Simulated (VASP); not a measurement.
# NiO (Fm-3m) in VASP: single point with r2SCAN

Aim: the single point of NiO with r2SCAN.

Program: VASP 6.6.1. These are calculated values, not measurements. Logs are shortened: lines on timing, memory, paths and dates and some standing lists are left out, and cuts for length are marked.

**1. The cell of the first run**

Symmetry: Fm-3m, No. 225, cubic system. Conventional cell: a = 4.162 Å, b = 4.162 Å, c = 4.162 Å, α = 90.00°, β = 90.00°, γ = 90.00°. Ni (site symmetry m-3m) has 6 O at 2.08 Å within 2.8 Å. Within 2.8 Å of O (site symmetry m-3m) lie 6 Ni at 2.08 Å.

**2. Single point, r2SCAN**

The input, POSCAR:

```
NiO
1.0
    0.0000000000      2.0808300000      2.0808300000
    2.0808300000      0.0000000000      2.0808300000
    2.0808300000      2.0808300000      0.0000000000
Ni O
1 1
Direct
    0.0000000000      0.0000000000      0.0000000000
    0.5000000000      0.5000000000      0.5000000000
```

The input, INCAR.step1:

```
  PREC = Accurate
  ENCUT = 660
  ISMEAR = -1
  SIGMA = 0.1
  LREAL = F
  LASPH = T
  NELM = 120
  NBANDS = 15
  GGA = PE
  ALGO = Normal
  EDIFF = 1E-5
  LWAVE = T
  LCHARG = F
  GGA_COMPAT = F
```

The input, INCAR.step2:

```
  PREC = Accurate
  ENCUT = 660
  EDIFF = 1E-6
  ISMEAR = -1
  SIGMA = 0.1
  LREAL = F
  LASPH = T
  NELM = 120
  ALGO = Normal
  ISIF = 2
  LWAVE = F
  LCHARG = T
  METAGGA = R2SCAN
  LMIXTAU = T
  LELF = T
  LVHAR = T
  NBANDS = 15
  ISTART = 1
  GGA_COMPAT = F
```

The input, KPOINTS:

```
regular mesh
0
Gamma
  2 2 2
```

Potentials or basis: VASP PAW PBE potentials, release 64 (Ni, O).

Run with:

```sh
cat potpaw_PBE.64/Ni/POTCAR potpaw_PBE.64/O/POTCAR > POTCAR
cp INCAR.step1 INCAR
mpirun -np 1 vasp_std > vasp.out
cp INCAR.step2 INCAR
mpirun -np 1 vasp_std > vasp.out
```

OUTCAR:

```text
PREC = Accurate
   ENCUT = 660
   EDIFF = 1E-6
   ISMEAR = -1
   LREAL = F
   LASPH = T
   NELM = 120
   ISIF = 2
   METAGGA = R2SCAN
   ISTART = 1

 ion  position               nearest neighbor table
   1  0.000  0.000  0.000-   2 2.08   2 2.08   2 2.08   2 2.08   2 2.08   2 2.08
   2  0.500  0.500  0.500-   1 2.08   1 2.08   1 2.08   1 2.08   1 2.08   1 2.08

  LATTYP: Found a face centered cubic cell.
 ALAT       =     4.1616600000

  Lattice vectors:

 A1 = (   0.0000000000,   2.0808300000,   2.0808300000)
 A2 = (   2.0808300000,   0.0000000000,   2.0808300000)
 A3 = (   2.0808300000,   2.0808300000,   0.0000000000)

Analysis of symmetry for initial positions (statically):
=====================================================================
 Subroutine PRICEL returns:
 Original cell was already a primitive cell.

 Routine SETGRP: Setting up the symmetry group for a
 face centered cubic supercell.

 Subroutine GETGRP returns: Found 48 space group operations
 (whereof 48 operations were pure point group operations)
 out of a pool of 48 trial point group operations.

The static configuration has the point symmetry O_h .

Analysis of symmetry for dynamics (positions and initial velocities):
=====================================================================
 Subroutine PRICEL returns:
 Original cell was already a primitive cell.

 Routine SETGRP: Setting up the symmetry group for a
 face centered cubic supercell.

 Subroutine GETGRP returns: Found 48 space group operations
 (whereof 48 operations were pure point group operations)
 out of a pool of 48 trial point group operations.

The dynamic configuration has the point symmetry O_h .

 Subroutine INISYM returns: Found 48 space group operations
 (whereof 48 operations are pure point group operations),
 and found     1 'primitive' translations

----------------------------------------------------------------------------------------

                                     Primitive cell

  volume of cell :      18.0194

  direct lattice vectors                    reciprocal lattice vectors
     0.000000000  2.080830000  2.080830000    -0.240288731  0.240288731  0.240288731
     2.080830000  0.000000000  2.080830000     0.240288731 -0.240288731  0.240288731
     2.080830000  2.080830000  0.000000000     0.240288731  0.240288731 -0.240288731

  length of vectors
     2.942738007  2.942738007  2.942738007     0.416192290  0.416192290  0.416192290

  position of ions in fractional coordinates (direct lattice)
     0.000000000  0.000000000  0.000000000
     0.500000000  0.500000000  0.500000000

  ion indices of the primitive-cell ions
   primitive index   ion index
                 1           1
                 2           2

----------------------------------------------------------------------------------------

 KPOINTS: regular mesh

Automatic generation of k-mesh.
 Grid dimensions read from file:
 generate k-points for:    2    2    2

 Generating k-lattice:

  Cartesian coordinates                     Fractional coordinates (reciprocal lattice)
    -0.120144365  0.120144365  0.120144365     0.500000000  0.000000000  0.000000000
     0.120144365 -0.120144365  0.120144365     0.000000000  0.500000000  0.000000000
     0.120144365  0.120144365 -0.120144365     0.000000000  0.000000000  0.500000000

  Length of vectors
     0.208096145  0.208096145  0.208096145

  Shift w.r.t. Gamma in fractional coordinates (k-lattice)
     0.000000000  0.000000000  0.000000000

 Subroutine IBZKPT returns following result:
 ===========================================

 Found      3 irreducible k-points:

 Following reciprocal coordinates:
            Coordinates               Weight
  0.000000  0.000000  0.000000      1.000000
  0.500000  0.000000  0.000000      4.000000
  0.500000  0.500000  0.000000      3.000000
   k-points           NKPTS =      3   k-points in BZ     NKDIM =      3   number of bands    NBANDS=     15
   number of dos      NEDOS =    301   number of ions     NIONS =      2
   total plane-waves  NPLWV =  21952
   dimension x,y,z NGX =    28 NGY =   28 NGZ =   28
   dimension x,y,z NGXF=    56 NGYF=   56 NGZF=   56
   ions per type =               1   1
   NGX,Y,Z   is equivalent  to a cutoff of  15.82, 15.82, 15.82 a.u.
   NGXF,Y,Z  is equivalent  to a cutoff of  31.64, 31.64, 31.64 a.u.
 SYSTEM =  unknown system
   PREC   = accura    normal or accurate (medium, high low for compatibility)
   ISTART =      1    job   : 0-new  1-cont  2-samecut
   ICHARG =      0    charge: 1-file 2-atom 10-const
   ISPIN  =      1    spin polarized calculation?
   LNONCOLLINEAR =      F non collinear calculations
   LSORBIT =      F    spin-orbit coupling
   LASPH  =      T    aspherical Exc in radial PAW
   ENCUT  =  660.0 eV  48.51 Ry    6.96 a.u.   6.16  6.16  6.16*2*pi/ulx,y,z
   NELM   =    120;   NELMIN=  2; NELMDL=  0     # of ELM steps
   EDIFF  = 0.1E-05   stopping-criterion for ELM
   LREAL  =      F    real-space projection
   EDIFFG = 0.1E-04   stopping-criterion for IOM
   NSW    =      0    number of steps for IOM
   IBRION =     -1    ionic relax: 0-MD 1-quasi-New 2-CG
   NFREE  =      0    steps in history (QN), initial steepest desc. (CG)
   ISIF   =      2    stress and relaxation
   ISYM   =      2    0-nonsym 1-usesym 2-fastsym
   POTIM  = 0.5000    time-step for ionic-motion
   TEBEG  =    0.0;   TEEND  =   0.0 temperature during run
   PSTRESS=    0.0 pullay stress
   NELECT =      16.0000    total number of electrons
   NUPDOWN=      -1.0000    fix difference up-down
   EMIN   =  10.00;   EMAX   =-10.00  energy-range for DOS
   EFERMI =   0.00;   METHOD = LEGACY
   ISMEAR =    -1;   SIGMA  =   0.10  broadening in eV -4-tet -1-fermi 0-gaus
   EFERMI_NEDOS =   21; number of points for ismear=-14 and -15
   IALGO  =     38    algorithm
   IMIX   =      4    mixing-type and parameters
     AMIX     =   0.40;   BMIX     =  1.00
     AMIX_MAG =   1.60;   BMIX_MAG =  1.00
  volume/ion in A,a.u.               =       9.01        60.80
  Fermi-wavevector in a.u.,A,eV,Ry     =   1.573505  2.973494 33.686925  2.475919
  Thomas-Fermi vector in A             =   2.674780
   LORBIT       =      0    0 simple, 1 ext, 2 COOP (PROOUT), +10 PAW based schemes
   METAGGA = R2SCAN    functional components
   LHFCALC =     F    Hartree Fock is set to
   AEXX    =    0.0000 exact exchange contribution
   IVDW    =     0    specifies the selected vdW correction
   LEPSILON=     F    determine dielectric tensor
   LRPA    =     F    only Hartree local field effects (RPA)
 non-spin polarized calculation
  energy-cutoff  :      660.00
  volume of cell :       18.02
 maximum number of plane-waves:       701
 NGX is ok and might be reduce to    28
   NGX = 13   NGY = 13   NGZ = 13

 number of electron      15.9999997 magnetization

 Free energy of the ion-electron system (eV)
  ---------------------------------------------------
  ext. energy  EPLUGINS =         0.00000000
  ---------------------------------------------------
  free energy    TOTEN  =       -19.65573011 eV

  energy without entropy =      -19.65546758  energy(sigma->0) =      -19.65559884

 E-fermi :   8.5979     XC(G=0): -13.4287

 val. band max:        7.7279290463   @ k =   0.5000   0.5000   0.0000
 cond. band min:       9.5634572919   @ k =   0.5000   0.0000   0.0000
 fundamental gap:      1.8355282456
 Fermi energy:         8.5978807359

 k-point     1 :       0.0000    0.0000    0.0000
  band No.  band energies     occupation
      1     -13.8410      2.00000
      2       4.4742      2.00000
      3       4.4742      2.00000
      4       4.4742      2.00000
      5       6.0598      2.00000
      6       6.0598      2.00000
      7       6.0598      2.00000
      8       6.7730      2.00000
      9       6.7731      2.00000
     10      10.0878      0.00000
     11      26.5224      0.00000
     12      27.7832      0.00000
     13      27.7832      0.00000
     14      27.7832      0.00000
     15      31.8126      0.00000

 k-point     2 :       0.5000    0.0000    0.0000
  band No.  band energies     occupation
      1     -12.5199      2.00000
      2      -0.6032      2.00000
      3       2.2331      2.00000
      4       2.2331      2.00000
      5       6.9192      2.00000
      6       6.9192      2.00000
      7       7.2667      2.00000
      8       9.5635      0.00013
      9       9.5635      0.00013
     10      14.1663      0.00000
     11      18.8633      0.00000
     12      22.9430      0.00000
     13      22.9430      0.00000
     14      30.4567      0.00000
     15      35.1203      0.00000

 k-point     3 :       0.5000    0.5000    0.0000
  band No.  band energies     occupation
      1     -12.4578      2.00000
      2       0.5959      2.00000
      3       3.1746      2.00000
      4       3.1746      2.00000
      5       5.0878      2.00000
      6       7.1608      2.00000
      7       7.1608      2.00000
      8       7.1841      2.00000
      9       7.7279      1.99967
     10      15.0255      0.00000
     11      19.3427      0.00000
     12      20.9629      0.00000
     13      25.7967      0.00000
     14      25.7967      0.00000
     15      38.0213      0.00000

------------------------ aborting loop because EDIFF is reached ----------------------------------------

  FORCE on cell =-STRESS in cart. coord.  units (eV):
  Direction    XX          YY          ZZ          XY          YZ          ZX
  --------------------------------------------------------------------------------------
  -------------------------------------------------------------------------------------
  Total       -1.7022829     -1.7022829     -1.7022829     -0.0000000     -0.0000000     -0.0000000
  in kB     -151.3569997   -151.3569997   -151.3569997     -0.0000000     -0.0000000     -0.0000000
  external PRESSURE =    -151.3569997 kB  Pullay stress =       0.0000000 kB

 VOLUME and BASIS-vectors are now :
 -----------------------------------------------------------------------------
  energy-cutoff  :      660.00
  volume of cell :       18.02
      direct lattice vectors                 reciprocal lattice vectors
     0.000000000  2.080830000  2.080830000    -0.240288731  0.240288731  0.240288731
     2.080830000  0.000000000  2.080830000     0.240288731 -0.240288731  0.240288731
     2.080830000  2.080830000  0.000000000     0.240288731  0.240288731 -0.240288731

 POSITION                                       TOTAL-FORCE (eV/Angst)
 -----------------------------------------------------------------------------------
      0.00000      0.00000      0.00000         0.000000     -0.000000     -0.000000
      2.08083      2.08083      2.08083        -0.000000      0.000000      0.000000
 -----------------------------------------------------------------------------------
    total drift:                                0.000000      0.000000      0.000000

  FREE ENERGIE OF THE ION-ELECTRON SYSTEM (eV)
  ---------------------------------------------------
  free  energy   TOTEN  =       -19.6557301088 eV

  energy  without entropy=      -19.6554675787  energy(sigma->0) =      -19.65559884
```

Run time: 34 s. Hardware: 1 thread of Intel Xeon 8259CL, shared host; peak memory 0.16 GiB.

Results:

| Property | Result |
| --- | --- |
| Free energy | -19.6557 eV |
| Pressure | -15.1 GPa |
| Band gap on the k mesh | zero (band 8 reaches 9.56 eV, above the bottom of band 9 at 6.77 eV) |

Levels at points of the mesh, in eV from the Fermi level:
```csv
k point,band 6,band 7,band 8,band 9,band 10,band 11,band 12,band 13
"(0.00, 0.00, 0.00)",-2.54,-2.54,-1.82,-1.82,1.49,17.92,19.19,19.19
"(0.50, 0.00, 0.00)",-1.68,-1.33,0.97,0.97,5.57,10.27,14.35,14.35
"(0.50, 0.50, 0.00)",-1.44,-1.44,-1.41,-0.87,6.43,10.74,12.37,17.20
```

Caveat: the k points lie up to 1.31 Å⁻¹ apart; the PAW data sets were made with another functional, which shifts forces and pressure a little; the run has no spin polarisation; semilocal functionals often make such compounds metallic where correlation or magnetic order opens a gap, which also shifts bond lengths.
